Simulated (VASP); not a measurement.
A run of VASP 6.6.1 is set up as follows.

The input INCAR:

```
SYSTEM = BaPtPbSe3
ALGO = Normal ; EDIFF = 1E-6
ENCUT = 500 ; GGA = PE
GGA_COMPAT = .False. ; ISIF = 2
ISMEAR = 0 ; LASPH = .True.
LCHARG = .False. ; LREAL = .False.
LWAVE = .False. ; NBANDS = 35
NELM = 120 ; PREC = Accurate
SIGMA = 0.15
```

File KPOINTS:

```
k-points
0
Gamma
  3 3 3
  0 0 0
```

Contents of POSCAR:

```
BaPtPbSe3
1.0
   -2.5872646393      2.5872646393      6.4134581333
    2.5872646393     -2.5872646393      6.4134581333
    2.5872646393      2.5872646393     -6.4134581333
Ba Pt Pb Se
1 1 1 3
Direct
    0.0000000000      0.0000000000      0.0000000000
    0.2500000000      0.7500000000      0.5000000000
    0.5000000000      0.5000000000      0.0000000000
    0.2691443985      0.2691443985      0.0000000000
    0.7308556015      0.7308556015      0.0000000000
    0.7500000000      0.2500000000      0.5000000000
```

Potentials or basis: VASP PAW PBE potentials, release 64 (Ba_sv, Pt, Pb_d, Se).

Run with:

```bash
$ cat potpaw_PBE.64/Ba_sv/POTCAR potpaw_PBE.64/Pt/POTCAR potpaw_PBE.64/Pb_d/POTCAR potpaw_PBE.64/Se/POTCAR > POTCAR
$ mpirun -np 1 vasp_std > vasp.out
```

Q: What does it give for the largest force?

A: 0.008 eV/Å.

Q: Estimate the band gap on the k mesh.

A: Zero (bands 26 and 27 overlap by 0.21 eV).

Q: What does it give for the pressure?

A: 0.4 GPa.

Forces on the atoms (eV/Å):
```
Ba   0.000  0.000  0.000
Pt   0.000  0.000  0.000
Pb   0.000  0.000  0.000
Se   0.000  0.000 -0.008
Se   0.000  0.000  0.008
Se   0.000  0.000  0.000
```

Caveat: the k points lie up to 0.44 Å⁻¹ apart; spin-orbit coupling is left out, which moves the levels of the heavy elements.

Timing: the PBE single point behind this (6 atoms in its input) took 2.9 min of wall time on one MPI rank of Intel Xeon 8259CL. The host was shared, so the time is rough.
